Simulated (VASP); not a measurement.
Runs of VASP 6.6.1 on PbSe. The structure is that of space group Fm-3m (No. 225), or close to it. The cells are those of the table. 

```tsv
cell	gap on the mesh (eV)	pressure (GPa)
a = 4.423 Å, angles 60.0°, 2 atoms	0.49	-2.5
a = 4.294 Å, angles 60.0°, 2 atoms	(b)	(a)
a = 4.464 Å, angles 60.0°, 2 atoms	0.56	-2.8
a = 4.203 Å, angles 60.0°, 2 atoms	(c)	5.9
```

Alike in all rows: task single point; level PBE+D3(BJ); potentials or basis VASP PAW PBE potentials, release 64 (Pb_d, Se); no spin polarisation; k mesh 10 × 10 × 10; cutoff (eV) 500; smearing gaussian 0.01 eV.

Fill in the values left out.

(a) 1.7; (b) 0.21; (c) 0.04.

Caveats: spin-orbit coupling is left out, which moves the levels of the heavy elements; the cell stands under pressure (at least some runs).

A k mesh can miss the band edges, and the runs leave out spin-orbit coupling on Pb, Se.

Run times: 4 timed runs behind this (PBE+D3(BJ) single point; inputs of 2 atoms) needed 14 to 24 s of wall time each, on one MPI rank of Intel Xeon 8481C. Launch command: `mpirun -np 1 vasp_std > vasp.out`. The hosts were shared with other jobs, which can slow a run.
